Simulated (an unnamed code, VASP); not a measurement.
## Two plane-wave programs on KTaO3

```xyz
5
Lattice="4.0218 0.0000 0.0000 0.0000 4.0218 0.0000 0.0000 0.0000 4.0255" Properties=species:S:1:pos:R:3 pbc="T T T"
K     0.0000    0.0000    0.0000
Ta    2.0109    2.0109    2.0128
O     2.0109    2.0109    0.0000
O     2.0109    0.0000    2.0128
O     0.0000    2.0109    2.0128
```

Alike in both runs: task single point; functional r2SCAN; k mesh 8 × 8 × 8; occupations gaussian, width 0.02 eV; no spin polarisation.

|  | VASP | unnamed code |
| --- | --- | --- |
| version | VASP 6.6.1 | unnamed code |
| potentials or method | VASP PAW PBE potentials, release 64 (K_sv, Ta_pv, O) | scalar-relativistic, plane waves, PAW |
| plane-wave cutoff (eV) | 660 | 500 |
| valence electrons in the cell | 38 | 40 |

|  | VASP | unnamed code | unnamed code less VASP |
| --- | --- | --- | --- |
| gap on the k mesh at the Fermi level (eV) | 2.53 | 2.56 | +0.026 |
| least direct gap on the mesh (eV) | 3.19 | 3.21 | +0.014 |
| pressure (GPa) | -4.3 | -4.9 | -0.58 |
| traceless stress, the component that is largest in VASP (GPa) | -0.21 | -0.21 | +0.003 |

VASP's potentials were made for PBE, not for r2SCAN. VASP's potentials hold 38 valence electrons a cell and the unnamed code's 40, so a difference there can come from the potentials and not from the codes.

Neither program's run includes spin-orbit coupling.

Run times:

- unnamed code: 12 s of wall time on 4 threads of an Arm Neoverse N1, started by `dft run input.yaml --threads 4 --pin off --max-ram 10240MiB --backend cpu --events-out ev --progress --plain --runs-dir out`.

Each run was timed once on a shared host, so it is rough. A run may also have computed things that aren't shown. The unnamed code was a development build. These times show the scale of the cost.
